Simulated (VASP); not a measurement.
# ZrS (Fm-3m) in VASP: notebook

Runs on ZrS. Level: LDA. Tasks: single point.

Program: VASP 6.6.1. These are calculated values, not measurements. Logs are shortened: lines on timing, memory, paths and dates and some standing lists are left out, and cuts for length are marked.

## Step 1: The cell of the first run

The structure is cubic, space group Fm-3m (No. 225). Conventional cell: a = 5.134 Å, b = 5.134 Å, c = 5.134 Å, α = 90.00°, β = 90.00°, γ = 90.00°. Within 3.4 Å of Zr (site symmetry m-3m) lie 6 S at 2.57 Å. S (site symmetry m-3m) has 6 Zr at 2.57 Å within 3.4 Å.

## Step 2: Single point, LDA

The input, INCAR:

```
PREC = Accurate
ENCUT = 520
EDIFF = 1E-7
ISMEAR = 0
SIGMA = 0.15
LREAL = False
LASPH = True
NELM = 60
ALGO = Normal
ISIF = 2
LWAVE = False
LCHARG = False
GGA = CA
NBANDS = 16
```

The input, KPOINTS:

```
regular mesh
0
Gamma
  16 16 16
```

The input, POSCAR:

```
ZrS
1.0
    0.0000000000      2.5671447250      2.5671447250
    2.5671447250      0.0000000000      2.5671447250
    2.5671447250      2.5671447250      0.0000000000
Zr S
1 1
Direct
    0.0000000000      0.0000000000      0.0000000000
    0.5000000000      0.5000000000      0.5000000000
```

Potentials or basis: VASP PAW LDA potentials, release 64 (Zr_sv, S).

The run is started by

```sh
cat potpaw_LDA.64/Zr_sv/POTCAR potpaw_LDA.64/S/POTCAR > POTCAR
mpirun -np 1 vasp_std > vasp.out
```

OUTCAR:

```text
PREC = Accurate
   ENCUT = 520
   EDIFF = 1E-7
   ISMEAR = 0
   LREAL = False
   LASPH = True
   NELM = 60
   ISIF = 2
   GGA = CA

 ion  position               nearest neighbor table
   1  0.000  0.000  0.000-   2 2.57   2 2.57   2 2.57   2 2.57   2 2.57   2 2.57
   2  0.500  0.500  0.500-   1 2.57   1 2.57   1 2.57   1 2.57   1 2.57   1 2.57

  LATTYP: Found a face centered cubic cell.
 ALAT       =     5.1342894500

  Lattice vectors:

 A1 = (   0.0000000000,   2.5671447250,   2.5671447250)
 A2 = (   2.5671447250,   0.0000000000,   2.5671447250)
 A3 = (   2.5671447250,   2.5671447250,   0.0000000000)

Analysis of symmetry for initial positions (statically):
=====================================================================
 Subroutine PRICEL returns:
 Original cell was already a primitive cell.

 Routine SETGRP: Setting up the symmetry group for a
 face centered cubic supercell.

 Subroutine GETGRP returns: Found 48 space group operations
 (whereof 48 operations were pure point group operations)
 out of a pool of 48 trial point group operations.

The static configuration has the point symmetry O_h .

Analysis of symmetry for dynamics (positions and initial velocities):
=====================================================================
 Subroutine PRICEL returns:
 Original cell was already a primitive cell.

 Routine SETGRP: Setting up the symmetry group for a
 face centered cubic supercell.

 Subroutine GETGRP returns: Found 48 space group operations
 (whereof 48 operations were pure point group operations)
 out of a pool of 48 trial point group operations.

The dynamic configuration has the point symmetry O_h .

 Subroutine INISYM returns: Found 48 space group operations
 (whereof 48 operations are pure point group operations),
 and found     1 'primitive' translations

----------------------------------------------------------------------------------------

                                     Primitive cell

  volume of cell :      33.8362

  direct lattice vectors                    reciprocal lattice vectors
     0.000000000  2.567144725  2.567144725    -0.194768918  0.194768918  0.194768918
     2.567144725  0.000000000  2.567144725     0.194768918 -0.194768918  0.194768918
     2.567144725  2.567144725  0.000000000     0.194768918  0.194768918 -0.194768918

  length of vectors
     3.630490887  3.630490887  3.630490887     0.337349661  0.337349661  0.337349661

  position of ions in fractional coordinates (direct lattice)
     0.000000000  0.000000000  0.000000000
     0.500000000  0.500000000  0.500000000

  ion indices of the primitive-cell ions
   primitive index   ion index
                 1           1
                 2           2

----------------------------------------------------------------------------------------

 KPOINTS: regular mesh

Automatic generation of k-mesh.
 Grid dimensions read from file:
 generate k-points for:   16   16   16

 Generating k-lattice:

  Cartesian coordinates                     Fractional coordinates (reciprocal lattice)
    -0.012173057  0.012173057  0.012173057     0.062500000  0.000000000  0.000000000
     0.012173057 -0.012173057  0.012173057     0.000000000  0.062500000  0.000000000
     0.012173057  0.012173057 -0.012173057     0.000000000  0.000000000  0.062500000

  Length of vectors
     0.021084354  0.021084354  0.021084354

  Shift w.r.t. Gamma in fractional coordinates (k-lattice)
     0.000000000  0.000000000  0.000000000

 Subroutine IBZKPT returns following result:
 ===========================================

 Found    145 irreducible k-points:

 Following reciprocal coordinates:
            Coordinates               Weight
  0.000000  0.000000  0.000000      1.000000
  0.062500  0.000000  0.000000      8.000000
  0.125000  0.000000  0.000000      8.000000
  0.187500  0.000000  0.000000      8.000000
  0.250000  0.000000  0.000000      8.000000
  0.312500  0.000000  0.000000      8.000000
[... 16 lines left out ...]
 -0.125000  0.062500  0.000000     24.000000
 -0.062500  0.062500  0.000000     12.000000
 [... further k-points ...]
   k-points           NKPTS =    145   k-points in BZ     NKDIM =    145   number of bands    NBANDS=     16
   number of dos      NEDOS =    301   number of ions     NIONS =      2
   total plane-waves  NPLWV =  21952
   dimension x,y,z NGX =    28 NGY =   28 NGZ =   28
   dimension x,y,z NGXF=    56 NGYF=   56 NGZF=   56
   ions per type =               1   1
   NGX,Y,Z   is equivalent  to a cutoff of  12.82, 12.82, 12.82 a.u.
   NGXF,Y,Z  is equivalent  to a cutoff of  25.64, 25.64, 25.64 a.u.
 SYSTEM =  unknown system
   PREC   = accura    normal or accurate (medium, high low for compatibility)
   ISTART =      0    job   : 0-new  1-cont  2-samecut
   ICHARG =      2    charge: 1-file 2-atom 10-const
   ISPIN  =      1    spin polarized calculation?
   LNONCOLLINEAR =      F non collinear calculations
   LSORBIT =      F    spin-orbit coupling
   LASPH  =      T    aspherical Exc in radial PAW
   ENCUT  =  520.0 eV  38.22 Ry    6.18 a.u.   6.75  6.75  6.75*2*pi/ulx,y,z
   NELM   =     60;   NELMIN=  2; NELMDL= -5     # of ELM steps
   EDIFF  = 0.1E-06   stopping-criterion for ELM
   LREAL  =      F    real-space projection
   EDIFFG = 0.1E-05   stopping-criterion for IOM
   NSW    =      0    number of steps for IOM
   IBRION =     -1    ionic relax: 0-MD 1-quasi-New 2-CG
   NFREE  =      0    steps in history (QN), initial steepest desc. (CG)
   ISIF   =      2    stress and relaxation
   ISYM   =      2    0-nonsym 1-usesym 2-fastsym
   POTIM  = 0.5000    time-step for ionic-motion
   TEBEG  =    0.0;   TEEND  =   0.0 temperature during run
   PSTRESS=    0.0 pullay stress
   NELECT =      18.0000    total number of electrons
   NUPDOWN=      -1.0000    fix difference up-down
   EMIN   =  10.00;   EMAX   =-10.00  energy-range for DOS
   EFERMI =   0.00;   METHOD = LEGACY
   ISMEAR =     0;   SIGMA  =   0.15  broadening in eV -4-tet -1-fermi 0-gaus
   EFERMI_NEDOS =   21; number of points for ismear=-14 and -15
   IALGO  =     38    algorithm
   IMIX   =      4    mixing-type and parameters
     AMIX     =   0.40;   BMIX     =  1.00
     AMIX_MAG =   1.60;   BMIX_MAG =  1.00
  volume/ion in A,a.u.               =      16.92       114.17
  Fermi-wavevector in a.u.,A,eV,Ry     =   1.326494  2.506710 23.940628  1.759587
  Thomas-Fermi vector in A             =   2.455877
   LORBIT       =      0    0 simple, 1 ext, 2 COOP (PROOUT), +10 PAW based schemes
   GGA     = CA    functional components
   LHFCALC =     F    Hartree Fock is set to
   AEXX    =    0.0000 exact exchange contribution
   IVDW    =     0    specifies the selected vdW correction
   LEPSILON=     F    determine dielectric tensor
   LRPA    =     F    only Hartree local field effects (RPA)
 non-spin polarized calculation
 Gauss-broadening in eV      SIGMA  =   0.15
  energy-cutoff  :      520.00
  volume of cell :       33.84
 maximum number of plane-waves:       941
   NGX = 13   NGY = 13   NGZ = 13

 number of electron      17.9999999 magnetization

 Free energy of the ion-electron system (eV)
  ---------------------------------------------------
  ext. energy  EPLUGINS =         0.00000000
  ---------------------------------------------------
  free energy    TOTEN  =       -17.16971554 eV

  energy without entropy =      -17.15703353  energy(sigma->0) =      -17.16337454

 E-fermi :  11.3842     XC(G=0): -11.8553

 val. band max:       11.3777719688   @ k =  -0.2500   0.1875   0.0000
 cond. band min:      11.3862247305   @ k =   0.3125   0.1250   0.0625
 fundamental gap:      0.0084527617
 Fermi energy:        11.3842269710

 k-point     1 :       0.0000    0.0000    0.0000
  band No.  band energies     occupation
      1     -38.1708      2.00000
      2     -16.2898      2.00000
      3     -16.2898      2.00000
      4     -16.2898      2.00000
      5      -4.6679      2.00000
      6       7.8813      2.00000
[... 8 lines left out ...]
     15      18.6045      0.00000
     16      24.4089      0.00000

 k-point     2 :       0.0625    0.0000    0.0000
  band No.  band energies     occupation
      1     -38.1693      2.00000
      2     -16.3086      2.00000
      3     -16.2913      2.00000
      4     -16.2913      2.00000
      5      -4.6098      2.00000
      6       7.5357      2.00000
[... 8 lines left out ...]
     15      18.7923      0.00000
     16      24.0078      0.00000

 k-point     3 :       0.1250    0.0000    0.0000
  band No.  band energies     occupation
      1     -38.1653      2.00000
      2     -16.3615      2.00000
      3     -16.2957      2.00000
      4     -16.2957      2.00000
      5      -4.4416      2.00000
      6       6.7744      2.00000
[... 8 lines left out ...]
     15      19.2894      0.00000
     16      23.1473      0.00000

 k-point     4 :       0.1875    0.0000    0.0000
  band No.  band energies     occupation
      1     -38.1592      2.00000
      2     -16.4393      2.00000
      3     -16.3022      2.00000
      4     -16.3022      2.00000
      5      -4.1804      2.00000
      6       5.8948      2.00000
[... 8 lines left out ...]
     15      19.7953      0.00000
     16      22.5248      0.00000
[... 324 lines left out ...]
 k-point    22 :      -0.1875    0.0625    0.0000
  band No.  band energies     occupation
      1     -38.1558      2.00000
      2     -16.4717      2.00000
      3     -16.3214      2.00000
      4     -16.2989      2.00000
      5      -4.0444      2.00000
      6       5.4640      2.00000
[... 8 lines left out ...]
     15      19.9448      0.00000
     16      21.3280      0.00000

 k-point    23 :      -0.1250    0.0625    0.0000
  band No.  band energies     occupation
      1     -38.1623      2.00000
      2     -16.3924      2.00000
      3     -16.3113      2.00000
      4     -16.2933      2.00000
      5      -4.3209      2.00000
      6       6.2599      2.00000
[... 8 lines left out ...]
     15      19.6133      0.00000
     16      22.2548      0.00000

 k-point    24 :      -0.0625    0.0625    0.0000
  band No.  band energies     occupation
      1     -38.1670      2.00000
      2     -16.3347      2.00000
      3     -16.3008      2.00000
      4     -16.2906      2.00000
      5      -4.5163      2.00000
      6       7.0032      2.00000
[... 8 lines left out ...]
     15      19.0858      0.00000
     16      23.3066      0.00000

 [... further k-points ...]
[... 5 lines left out ...]
  --------------------------------------------------------------------------------------
  -------------------------------------------------------------------------------------
  Total        0.0326239      0.0326239      0.0326239     -0.0000000     -0.0000000      0.0000000
  in kB        1.5447749      1.5447749      1.5447749     -0.0000000     -0.0000000      0.0000000
  external PRESSURE =       1.5447749 kB  Pullay stress =       0.0000000 kB

 VOLUME and BASIS-vectors are now :
 -----------------------------------------------------------------------------
  energy-cutoff  :      520.00
  volume of cell :       33.84
      direct lattice vectors                 reciprocal lattice vectors
     0.000000000  2.567144725  2.567144725    -0.194768918  0.194768918  0.194768918
     2.567144725  0.000000000  2.567144725     0.194768918 -0.194768918  0.194768918
     2.567144725  2.567144725  0.000000000     0.194768918  0.194768918 -0.194768918

 POSITION                                       TOTAL-FORCE (eV/Angst)
 -----------------------------------------------------------------------------------
      0.00000      0.00000      0.00000        -0.000000      0.000000      0.000000
      2.56714      2.56714      2.56714         0.000000     -0.000000     -0.000000
 -----------------------------------------------------------------------------------
    total drift:                                0.000000      0.000000      0.000000

  FREE ENERGIE OF THE ION-ELECTRON SYSTEM (eV)
  ---------------------------------------------------
  free  energy   TOTEN  =       -17.1697155410 eV

  energy  without entropy=      -17.1570335291  energy(sigma->0) =      -17.16337454
```

Run time: 2 min. Hardware: 1 thread of Intel Xeon Platinum 8259CL at 2.50GHz (Skylake/Cascade Lake), shared host; peak memory 0.19 GiB.

What came out:

```
Free energy            : -17.1697 eV
Pressure               : 0.2 GPa
Band gap on the k mesh : zero (bands 9 and 10 overlap by 3.12 eV)
```

Levels at points of the mesh, in eV from the Fermi level:
```tsv
k point	band 5	band 6	band 7	band 8	band 9	band 10	band 11	band 12	band 13	band 14
(0.00, 0.00, 0.00)	-16.05	-3.50	-3.50	-3.50	-1.52	-1.52	-1.52	-0.78	-0.78	2.40
(0.50, 0.00, 0.00)	-14.23	-8.32	-6.21	-6.21	1.60	1.60	1.99	2.00	6.01	6.01
(0.50, 0.50, 0.00)	-15.16	-6.30	-4.46	-4.46	-3.76	0.52	2.60	2.60	3.09	3.80
```

## Step 3: Single point, LDA

Changes to INCAR since step 2:

```diff
@@ -8,3 +8,3 @@
 NELM = 60
-ALGO = Normal
+ALGO = Fast
 ISIF = 2
```

KPOINTS is that of step 2.

POSCAR is that of step 2.

Potentials or basis: VASP PAW LDA potentials, release 64 (Zr_sv, S).

The run is started by

```sh
cat potpaw_LDA.64/Zr_sv/POTCAR potpaw_LDA.64/S/POTCAR > POTCAR
mpirun -np 1 vasp_std > vasp.out
```

It took 94 s on 1 thread of Oxide Virtual Turin-like, shared host; peak memory 0.16 GiB.

The run converged. Its results:

| Item | Value |
| --- | --- |
| Free energy | -17.1697 eV |
| Pressure | 0.2 GPa |
| Band gap on the k mesh | zero (bands 9 and 10 overlap by 3.12 eV) |

Levels at points of the mesh, in eV from the Fermi level:
```
           k point  band 6  band 7  band 8  band 9  band 10  band 11  band 12  band 13
(0.00, 0.00, 0.00)   -3.50   -3.50   -3.50   -1.52    -1.52    -1.52    -0.78    -0.78
(0.50, 0.00, 0.00)   -8.32   -6.21   -6.21    1.60     1.60     1.99     2.00     6.01
(0.50, 0.50, 0.00)   -6.30   -4.46   -4.46   -3.76     0.52     2.60     2.60     3.09
```
